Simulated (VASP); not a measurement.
# Sb (P4/mmm) in VASP: further runs

Runs on Sb. Level: PBEsol. Tasks: electric field gradients.

All numbers are computed with VASP 6.6.1; they aren't measurements. Logs are shortened: lines on timing, memory, paths and dates and some standing lists are left out, and cuts for length are marked.

## Step 1: The cell of the first run

It takes space group P4/mmm (No. 123, tetragonal). Conventional cell: a = 3.065 Å, b = 3.065 Å, c = 3.160 Å, α = 90.00°, β = 90.00°, γ = 90.00°. Within 4.0 Å of Sb (site symmetry 4/mmm) lie 6 Sb at 3.07 to 3.16 Å.

## Step 2: Electric field gradients, PBEsol (equal xx and yy strain of -3 %)

The input, INCAR:

```
  PREC = Accurate
  ENCUT = 400
  EDIFF = 1E-8
  ISMEAR = -1
  SIGMA = 0.05
  LREAL = False
  LASPH = True
  NELM = 120
  ALGO = Normal
  ISIF = 2
  LWAVE = False
  LCHARG = False
  GGA = PS
  LEFG = True
  NBANDS = 8
  GGA_COMPAT = False
```

The input, KPOINTS:

```
regular mesh
0
Gamma
  13 13 13
```

The input, POSCAR:

```
Sb
1.0
    3.0652000000      0.0000000000      0.0000000000
    0.0000000000      3.0652000000      0.0000000000
    0.0000000000      0.0000000000      3.1600000000
Sb
1
Direct
    0.0000000000      0.0000000000      0.0000000000
```

Potentials or basis: VASP PAW PBE potentials, release 64 (Sb).

Started as:

```sh
> cat potpaw_PBE.64/Sb/POTCAR > POTCAR
> mpirun -np 1 vasp_std > vasp.out
```

OUTCAR:

```text
PREC = Accurate
   ENCUT = 400
   EDIFF = 1E-8
   ISMEAR = -1
   LREAL = False
   LASPH = True
   NELM = 120
   ISIF = 2
   GGA = PS

 ion  position               nearest neighbor table
   1  0.000  0.000  0.000-

  LATTYP: Found a simple tetragonal cell.
 ALAT       =     3.0652000000
 C/A-ratio  =     1.0309278351

  Lattice vectors:

 A1 = (   3.0652000000,   0.0000000000,   0.0000000000)
 A2 = (   0.0000000000,   3.0652000000,   0.0000000000)
 A3 = (   0.0000000000,   0.0000000000,   3.1600000000)

Analysis of symmetry for initial positions (statically):
=====================================================================
 Subroutine PRICEL returns:
 Original cell was already a primitive cell.

 Routine SETGRP: Setting up the symmetry group for a
 simple tetragonal supercell.

 Subroutine GETGRP returns: Found 16 space group operations
 (whereof 16 operations were pure point group operations)
 out of a pool of 16 trial point group operations.

The static configuration has the point symmetry D_4h.

Analysis of symmetry for dynamics (positions and initial velocities):
=====================================================================
 Subroutine PRICEL returns:
 Original cell was already a primitive cell.

 Routine SETGRP: Setting up the symmetry group for a
 simple tetragonal supercell.

 Subroutine GETGRP returns: Found 16 space group operations
 (whereof 16 operations were pure point group operations)
 out of a pool of 16 trial point group operations.

The dynamic configuration has the point symmetry D_4h.

 Subroutine INISYM returns: Found 16 space group operations
 (whereof 16 operations are pure point group operations),
 and found     1 'primitive' translations

----------------------------------------------------------------------------------------

                                     Primitive cell

  volume of cell :      29.6896

  direct lattice vectors                    reciprocal lattice vectors
     3.065200000  0.000000000  0.000000000     0.326242986  0.000000000  0.000000000
     0.000000000  3.065200000  0.000000000     0.000000000  0.326242986  0.000000000
     0.000000000  0.000000000  3.160000000     0.000000000  0.000000000  0.316455696

  length of vectors
     3.065200000  3.065200000  3.160000000     0.326242986  0.326242986  0.316455696

  position of ions in fractional coordinates (direct lattice)
     0.000000000  0.000000000  0.000000000

  ion indices of the primitive-cell ions
   primitive index   ion index
                 1           1

----------------------------------------------------------------------------------------

 KPOINTS: regular mesh

Automatic generation of k-mesh.
 Grid dimensions read from file:
 generate k-points for:   13   13   13

 Generating k-lattice:

  Cartesian coordinates                     Fractional coordinates (reciprocal lattice)
     0.025095614  0.000000000  0.000000000     0.076923077  0.000000000  0.000000000
     0.000000000  0.025095614  0.000000000     0.000000000  0.076923077  0.000000000
     0.000000000  0.000000000  0.024342746     0.000000000  0.000000000  0.076923077

  Length of vectors
     0.025095614  0.025095614  0.024342746

  Shift w.r.t. Gamma in fractional coordinates (k-lattice)
     0.000000000  0.000000000  0.000000000

 Subroutine IBZKPT returns following result:
 ===========================================

 Found    196 irreducible k-points:

 Following reciprocal coordinates:
            Coordinates               Weight
  0.000000  0.000000  0.000000      1.000000
  0.076923  0.000000  0.000000      4.000000
  0.153846  0.000000  0.000000      4.000000
  0.230769  0.000000  0.000000      4.000000
  0.307692  0.000000  0.000000      4.000000
  0.384615  0.000000  0.000000      4.000000
[... 16 lines left out ...]
  0.307692  0.307692  0.000000      4.000000
  0.384615  0.307692  0.000000      8.000000
 [... further k-points ...]
   k-points           NKPTS =    196   k-points in BZ     NKDIM =    196   number of bands    NBANDS=      8
   number of dos      NEDOS =    301   number of ions     NIONS =      1
   total plane-waves  NPLWV =   9600
   dimension x,y,z NGX =    20 NGY =   20 NGZ =   24
   dimension x,y,z NGXF=    40 NGYF=   40 NGZF=   48
   ions per type =               1
   NGX,Y,Z   is equivalent  to a cutoff of  10.85, 10.85, 12.63 a.u.
   NGXF,Y,Z  is equivalent  to a cutoff of  21.69, 21.69, 25.25 a.u.
 SYSTEM =  unknown system
   PREC   = accura    normal or accurate (medium, high low for compatibility)
   ISTART =      0    job   : 0-new  1-cont  2-samecut
   ICHARG =      2    charge: 1-file 2-atom 10-const
   ISPIN  =      1    spin polarized calculation?
   LNONCOLLINEAR =      F non collinear calculations
   LSORBIT =      F    spin-orbit coupling
   LASPH  =      T    aspherical Exc in radial PAW
   ENCUT  =  400.0 eV  29.40 Ry    5.42 a.u.   5.00  5.00  5.15*2*pi/ulx,y,z
   NELM   =    120;   NELMIN=  2; NELMDL= -5     # of ELM steps
   EDIFF  = 0.1E-07   stopping-criterion for ELM
   LREAL  =      F    real-space projection
   EDIFFG = 0.1E-06   stopping-criterion for IOM
   NSW    =      0    number of steps for IOM
   IBRION =     -1    ionic relax: 0-MD 1-quasi-New 2-CG
   NFREE  =      0    steps in history (QN), initial steepest desc. (CG)
   ISIF   =      2    stress and relaxation
   ISYM   =      2    0-nonsym 1-usesym 2-fastsym
   POTIM  = 0.5000    time-step for ionic-motion
   TEBEG  =    0.0;   TEEND  =   0.0 temperature during run
   PSTRESS=    0.0 pullay stress
   NELECT =       5.0000    total number of electrons
   NUPDOWN=      -1.0000    fix difference up-down
   EMIN   =  10.00;   EMAX   =-10.00  energy-range for DOS
   EFERMI =   0.00;   METHOD = LEGACY
   ISMEAR =    -1;   SIGMA  =   0.05  broadening in eV -4-tet -1-fermi 0-gaus
   EFERMI_NEDOS =   21; number of points for ismear=-14 and -15
   IALGO  =     38    algorithm
   IMIX   =      4    mixing-type and parameters
     AMIX     =   0.40;   BMIX     =  1.00
     AMIX_MAG =   1.60;   BMIX_MAG =  1.00
  volume/ion in A,a.u.               =      29.69       200.36
  Fermi-wavevector in a.u.,A,eV,Ry     =   0.904059  1.708423 11.120341  0.817322
  Thomas-Fermi vector in A             =   2.027460
   LORBIT       =      0    0 simple, 1 ext, 2 COOP (PROOUT), +10 PAW based schemes
   GGA     = PS    functional components
   LHFCALC =     F    Hartree Fock is set to
   AEXX    =    0.0000 exact exchange contribution
   IVDW    =     0    specifies the selected vdW correction
   LEPSILON=     F    determine dielectric tensor
   LRPA    =     F    only Hartree local field effects (RPA)
 non-spin polarized calculation
  energy-cutoff  :      400.00
  volume of cell :       29.69
 maximum number of plane-waves:       547
 NGX is ok and might be reduce to    20

 number of electron       4.9999999 magnetization

 Free energy of the ion-electron system (eV)
  ---------------------------------------------------
  ext. energy  EPLUGINS =         0.00000000
  ---------------------------------------------------
  free energy    TOTEN  =        -4.53320783 eV

  energy without entropy =       -4.52996171  energy(sigma->0) =       -4.53158477

 E-fermi :   7.0866     XC(G=0):  -9.7726

 val. band max:        7.0856955236   @ k =   0.3846   0.0000   0.2308
 cond. band min:       7.1027352552   @ k =   0.2308   0.1538   0.3077
 fundamental gap:      0.0170397316
 Fermi energy:         7.0865761514

 k-point     1 :       0.0000    0.0000    0.0000
  band No.  band energies     occupation
      1      -5.3982      2.00000
      2       9.7574      0.00000
      3      10.6039      0.00000
      4      10.6039      0.00000
      5      13.6874      0.00000
      6      14.2014      0.00000
      7      15.3368      0.00000
      8      24.6738      0.00000

 k-point     2 :       0.0769    0.0000    0.0000
  band No.  band energies     occupation
      1      -5.3089      2.00000
      2       9.4882      0.00000
      3       9.8458      0.00000
      4      10.6932      0.00000
      5      13.7899      0.00000
      6      14.6704      0.00000
      7      16.1370      0.00000
      8      23.7747      0.00000
[... 221 lines left out ...]
 k-point    23 :       0.3077    0.3077    0.0000
  band No.  band energies     occupation
      1      -2.6710      2.00000
      2       4.8930      2.00000
      3       5.4154      2.00000
      4      12.2677      0.00000
      5      13.2236      0.00000
      6      16.3885      0.00000
      7      20.6099      0.00000
      8      20.8318      0.00000

 k-point    24 :       0.3846    0.3077    0.0000
  band No.  band energies     occupation
      1      -2.0208      2.00000
      2       3.6631      2.00000
      3       5.7351      2.00000
      4      12.0181      0.00000
      5      12.7699      0.00000
      6      17.0330      0.00000
      7      19.7233      0.00000
      8      20.1640      0.00000

 [... further k-points ...]

------------------------ aborting loop because EDIFF is reached ----------------------------------------

  FORCE on cell =-STRESS in cart. coord.  units (eV):
  Direction    XX          YY          ZZ          XY          YZ          ZX
  --------------------------------------------------------------------------------------
  -------------------------------------------------------------------------------------
  Total       -0.0625209     -0.0625209     -0.9149734      0.0000000      0.0000000     -0.0000000
  in kB       -3.3738940     -3.3738940    -49.3758211      0.0000000      0.0000000     -0.0000000
  external PRESSURE =     -18.7078697 kB  Pullay stress =       0.0000000 kB

 VOLUME and BASIS-vectors are now :
 -----------------------------------------------------------------------------
  energy-cutoff  :      400.00
  volume of cell :       29.69
      direct lattice vectors                 reciprocal lattice vectors
     3.065200000  0.000000000  0.000000000     0.326242986  0.000000000  0.000000000
     0.000000000  3.065200000  0.000000000     0.000000000  0.326242986  0.000000000
     0.000000000  0.000000000  3.160000000     0.000000000  0.000000000  0.316455696

 POSITION                                       TOTAL-FORCE (eV/Angst)
 -----------------------------------------------------------------------------------
      0.00000      0.00000      0.00000         0.000000      0.000000      0.000000
 -----------------------------------------------------------------------------------
    total drift:                               -0.000000     -0.000000      0.000000

  FREE ENERGIE OF THE ION-ELECTRON SYSTEM (eV)
  ---------------------------------------------------
  free  energy   TOTEN  =        -4.5332078265 eV

  energy  without entropy=       -4.5299617129  energy(sigma->0) =       -4.53158477

 Electric field gradients (V/A^2)
---------------------------------------------------------------------
 ion       V_xx      V_yy      V_zz      V_xy      V_xz      V_yz
---------------------------------------------------------------------
   1      -5.663    -5.663    11.327    -0.000     0.000    -0.000
---------------------------------------------------------------------

 Electric field gradients after diagonalization (V/A^2)
 (convention: |V_zz| > |V_xx| > |V_yy|)
----------------------------------------------------------------------
 ion       V_xx      V_yy      V_zz     asymmetry (V_yy - V_xx)/ V_zz
----------------------------------------------------------------------
   1      -5.663    -5.663    11.327       0.000
----------------------------------------------------------------------

           NMR quadrupolar parameters

 Cq : quadrupolar parameter    Cq=e*Q*V_zz/h
 eta: asymmetry parameters     (V_yy - V_xx)/ V_zz
 Q  : nuclear electric quadrupole moment in mb (millibarn)
----------------------------------------------------------------------
 ion       Cq(MHz)       eta       Q (mb)
----------------------------------------------------------------------
   1       0.027       0.000       1.000
----------------------------------------------------------------------
```

It took 21 s on 1 thread of Intel Xeon 8481C, shared host; peak memory 0.14 GiB.

What came out:

```yaml
Free_energy: -4.5332 eV
Pressure: -1.9 GPa
Band_gap_on_the_k_mesh: zero (an odd number of electrons rules out a gap without spin polarisation)
Largest_electric_field_gradient_by_atom: Sb +11.3 V/Å²
```

Stress tensor (GPa, compression positive):
```
-0.34  0.00  0.00
 0.00 -0.34  0.00
 0.00  0.00 -4.94
```

Levels at points of the mesh, in eV from the Fermi level:
```
           k point  band 1  band 2  band 3  band 4  band 5  band 6  band 7
(0.00, 0.00, 0.00)  -12.48    2.67    3.52    3.52    6.60    7.11    8.25
```

Electric field gradients, principal values (V/Å²):
```csv
atom,least,middle,greatest (by size)
1 Sb,-5.663,-5.663,11.327
```

Caveat: the cell differs from its parent crystal (equal xx and yy strain of -3 %); without QUAD_EFG the Cq values of the log hold for a quadrupole moment of 1 mb, not for the nuclei; the PAW data sets were made with another functional, which shifts forces and pressure a little; spin-orbit coupling is left out, which moves the levels of the heavy elements; an odd number of electrons without spin polarisation forces a metal; a magnetic or distorted state may lie lower.

## Step 3: Electric field gradients, PBEsol (equal xx and yy strain of -3 %)

The input, INCAR:

```
SYSTEM = Sb
ALGO = Normal
EDIFF = 1E-8
ENCUT = 400
GGA = PS
GGA_COMPAT = .False.
ISIF = 2
ISMEAR = -1
LASPH = .True.
LCHARG = .False.
LEFG = .True.
LREAL = .False.
LWAVE = .False.
NBANDS = 8
NELM = 120
PREC = Accurate
SIGMA = 0.05
```

The input, KPOINTS:

```
k-points
0
Gamma
  13 13 13
  0 0 0
```

POSCAR is that of step 2.

Potentials or basis: VASP PAW PBE potentials, release 64 (Sb).

Started as:

```sh
> cat potpaw_PBE.64/Sb/POTCAR > POTCAR
> mpirun -np 1 vasp_std > vasp.out
```

OUTCAR:

```text
SYSTEM = Sb
   EDIFF = 1E-8
   ENCUT = 400
   GGA = PS
   ISIF = 2
   ISMEAR = -1
   LASPH = .True.
   LREAL = .False.
   NELM = 120
   PREC = Accurate

 ion  position               nearest neighbor table
   1  0.000  0.000  0.000-

  LATTYP: Found a simple tetragonal cell.
 ALAT       =     3.0652000000
 C/A-ratio  =     1.0309278351

  Lattice vectors:

 A1 = (   3.0652000000,   0.0000000000,   0.0000000000)
 A2 = (   0.0000000000,   3.0652000000,   0.0000000000)
 A3 = (   0.0000000000,   0.0000000000,   3.1600000000)

[... 468 lines left out ...]
    total drift:                               -0.000000     -0.000000      0.000000

  FREE ENERGIE OF THE ION-ELECTRON SYSTEM (eV)
  ---------------------------------------------------
  free  energy   TOTEN  =        -4.5332078265 eV

  energy  without entropy=       -4.5299617129  energy(sigma->0) =       -4.53158477

 Electric field gradients (V/A^2)
---------------------------------------------------------------------
 ion       V_xx      V_yy      V_zz      V_xy      V_xz      V_yz
---------------------------------------------------------------------
   1      -5.663    -5.663    11.327    -0.000     0.000    -0.000
---------------------------------------------------------------------

 Electric field gradients after diagonalization (V/A^2)
 (convention: |V_zz| > |V_xx| > |V_yy|)
----------------------------------------------------------------------
 ion       V_xx      V_yy      V_zz     asymmetry (V_yy - V_xx)/ V_zz
----------------------------------------------------------------------
   1      -5.663    -5.663    11.327       0.000
----------------------------------------------------------------------

           NMR quadrupolar parameters

 Cq : quadrupolar parameter    Cq=e*Q*V_zz/h
 eta: asymmetry parameters     (V_yy - V_xx)/ V_zz
 Q  : nuclear electric quadrupole moment in mb (millibarn)
----------------------------------------------------------------------
 ion       Cq(MHz)       eta       Q (mb)
----------------------------------------------------------------------
   1       0.027       0.000       1.000
----------------------------------------------------------------------
```

Run time: 35 s. Hardware: 1 thread of Intel Xeon 8481C, shared host; peak memory 0.15 GiB.

What came out:

* Free energy: -4.5332 eV
* Pressure: -1.9 GPa
* Band gap on the k mesh: zero (an odd number of electrons rules out a gap without spin polarisation)
* Largest electric field gradient by atom: Sb +11.3 V/Å²

Electric field gradients, principal values (V/Å²):
| atom | least | middle | greatest (by size) |
| --- | --- | --- | --- |
| 1 Sb | -5.663 | -5.663 | 11.327 |

Caveat: the cell differs from its parent crystal (equal xx and yy strain of -3 %); without QUAD_EFG the Cq values of the log hold for a quadrupole moment of 1 mb, not for the nuclei; the PAW data sets were made with another functional, which shifts forces and pressure a little; spin-orbit coupling is left out, which moves the levels of the heavy elements; an odd number of electrons without spin polarisation forces a metal; a magnetic or distorted state may lie lower.

[end of part 1 of 3]

The gap in the log of VASP goes by the Fermi energy; the results here count the filled bands.